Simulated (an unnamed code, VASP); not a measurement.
## GaAs in VASP and in the unnamed code

Contents of INCAR:

```
PREC     = Accurate       # precision mode
ENCUT    = 520            # plane-wave cutoff, eV
EDIFF    = 1E-6           # SCF threshold, eV
ISMEAR   = 0              # smearing method
SIGMA    = 0.15           # smearing width, eV
LREAL    = False          # projectors in reciprocal space
LASPH    = True           # aspherical terms in the spheres
NELM     = 80             # most SCF steps
ALGO     = Normal         # electronic algorithm
ISIF     = 2              # what is computed and relaxed
LWAVE    = False          # write WAVECAR
LCHARG   = False          # write CHGCAR
GGA      = PE             # functional
NBANDS   = 16             # bands
```

KPOINTS

```
Automatic mesh
0
Gamma
  22 12 22
```

The input POSCAR:

```
GaAs
1.0
    2.6990449059      0.0000000000      0.0000000000
    0.0000000000      5.5038433096      0.0000000000
    0.0000000000      0.0000000000      2.7443774879
Ga As
1 1
Direct
    0.0000000000      0.5000000000      0.8247705927
    0.0000000000      0.0000000000      0.8252294073
```

Input for the unnamed code:

```yaml
crystal:
  lattice:
    - [2.6990449059, 0.0, 0.0]
    - [0.0, 5.5038433096, 0.0]
    - [0.0, 0.0, 2.7443774879]
  atoms:
    - { symbol: Ga, position: [0.0, 0.5, 0.8247705927] }
    - { symbol: As, position: [0.0, 0.0, 0.8252294073] }
basis:
  ecutwfc: 420
kpoints:
  mp_grid: { grid: [22, 12, 22] }
hamiltonian:
  xc: pbe
scf:
  occupations: { method: gaussian, width: 0.15 }
output:
  forces: true
  stress: true
  eigenvalues: true
```

Change from the starting cell: strain +0.0100 x Voigt [0, 1, 0, 0, 0, 0], atoms carried along.

Alike in both runs: task single point; functional PBE; k mesh 22 × 12 × 22; occupations gaussian, width 0.15 eV; no spin polarisation.

|  | VASP | unnamed code |
| --- | --- | --- |
| version | VASP 6.6.1 | unnamed code |
| potentials or method | VASP PAW PBE potentials, release 64 (Ga_d, As), cutoff 520 eV | scalar-relativistic, plane waves, PAW |
| valence electrons in the cell | 18 | 28 |

VASP gave:

| Property | Result |
| --- | --- |
| gap on the k mesh at the Fermi level (eV) | none |
| pressure (GPa) | -0.4 |
| traceless stress, the component that is largest in VASP (GPa) | 1.69 |

Q: Estimate the unnamed code's values.

A: gap on the k mesh at the Fermi level (eV): none; pressure (GPa): -0.6; traceless stress, the component that is largest in VASP (GPa): 1.67.

A gap of «none» marks a metal or a gap that the smearing closes. VASP's potentials hold 18 valence electrons a cell and the unnamed code's 28, so a difference there can come from the potentials and not from the codes.

How long it took:

- unnamed code: 21 s of wall time on 1 thread of an AMD EPYC 9R45 (Zen 5), started by `dft run input.yaml --threads 1 --pin off --max-ram 2560MiB --backend cpu --events-out ev --progress --plain --runs-dir out`.

Each run was timed once on a host shared with other jobs, which can slow it. A run may also have computed things that aren't shown. The unnamed code was a development build.
